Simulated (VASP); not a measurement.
A run of VASP 6.6.1 is set up as follows.

File INCAR:

```
PREC     = Accurate       # precision mode
ENCUT    = 600            # plane-wave cutoff, eV
EDIFF    = 1E-6           # SCF threshold, eV
ISMEAR   = 0              # smearing method
SIGMA    = 0.1            # smearing width, eV
LREAL    = F              # projectors in reciprocal space
LASPH    = T              # aspherical terms in the spheres
NELM     = 60             # most SCF steps
ALGO     = Normal         # electronic algorithm
ISIF     = 3              # what is computed and relaxed
LWAVE    = F              # write WAVECAR
LCHARG   = F              # write CHGCAR
GGA      = PE             # functional
IBRION   = 2              # ionic algorithm
NSW      = 100            # ionic steps
EDIFFG   = -0.01          # ionic threshold
```

KPOINTS

```
regular mesh
0
Gamma
  8 8 8
```

Contents of POSCAR:

```
In4P
1.0
    5.3675523893      0.0000000000      0.0000000000
    0.0000000000      5.3675523893      0.0000000000
    0.0000000000      0.0000000000      5.3675523893
In P
4 1
Direct
    0.5000000000      0.0000000000      0.0000000000
    0.0000000000      0.5000000000      0.0000000000
    0.0000000000      0.0000000000      0.5000000000
    0.5000000000      0.5000000000      0.5000000000
    0.0000000000      0.0000000000      0.0000000000
```

Potentials or basis: VASP PAW PBE potentials, release 64 (In_d, P).

The run is started by

```sh
$ cat potpaw_PBE.64/In_d/POTCAR potpaw_PBE.64/P/POTCAR > POTCAR
$ mpirun -np 1 vasp_std > vasp.out
```

**Question.** Predict the space group after relaxing (to 0.1 Å).

**Answer.** Pm-3m (No. 221).

**Question.** Estimate the band gap on the k mesh.

**Answer.** Zero (an odd number of electrons rules out a gap without spin polarisation).

**Question.** Estimate the relaxed volume.

**Answer.** 29.49 Å³/atom.

**Question.** Estimate the relaxed cell.

**Answer.** a = 5.283 Å, b = 5.283 Å, c = 5.283 Å, α = 90.00°, β = 90.00°, γ = 90.00°.

The path:
| step | energy change (eV) | largest force (eV/Å) | pressure (GPa) | volume (Å³) |
| --- | --- | --- | --- | --- |
| 1 | 0.0000 | 0.0000 | -1.49 | 154.64 |
| 2 | -0.0347 | 0.0000 | -0.20 | 148.28 |
| 3 | -0.0353 | 0.0000 | -0.02 | 147.43 |

Caveat: spin-orbit coupling is left out, which moves the levels of the heavy elements.

The PBE cell relaxation behind this (5 atoms in its input) took 4.1 min of wall time on one MPI rank of Intel Xeon 6975P-C (Granite Rapids). The host was shared, so the time is rough.
